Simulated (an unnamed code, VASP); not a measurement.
# Two plane-wave programs on TiAl

```xyz
2
Lattice="2.8204 0.0000 0.0000 0.0000 2.8204 0.0000 0.0000 0.0000 4.0830" Properties=species:S:1:pos:R:3 pbc="T T T"
Ti    1.4102    1.4102    2.0415
Al    0.0000    0.0000    0.0000
```

Alike in both runs: task single point; functional PBE; k mesh 6 × 6 × 4; occupations gaussian, width 0.1 eV; collinear spin.

|  | VASP | unnamed code |
| --- | --- | --- |
| version | VASP 6.6.1 | unnamed code |
| potentials or method | VASP PAW PBE potentials, release 64 (Ti_sv, Al) | scalar-relativistic, plane waves, PAW |
| plane-wave cutoff (eV) | 520 | 420 |
| valence electrons in the cell | 15 | 15 |

```csv
,VASP,unnamed code,unnamed code less VASP
gap on the k mesh at the Fermi level (eV),none,none,-
pressure (GPa),0.0,0.1,+0.13
"traceless stress, the component that is largest in VASP (GPa)",-0.27,-0.33,-0.061
net moment per atom (μB),0.00,0.00,0.000
```

A gap of «none» marks a metal or a gap that the smearing closes. The functional is the same, so the differences come from potentials, cutoffs and numerics. The unnamed code's warnings: seeded moment not kept.

The k mesh is coarse, so the values compare programs but aren't converged.

Run times:

- unnamed code: 2.5 s of wall time on 1 thread of an Intel Xeon Platinum 8488C (Sapphire Rapids), started by `dft run input.yaml --threads 1 --pin off --max-ram 2560MiB --backend cpu --events-out ev --progress --plain --runs-dir out`.

Each time is that of a single run on a shared host, so it is rough. A time includes anything else that the run computed. The unnamed code was a development build. These times show the scale of the cost.
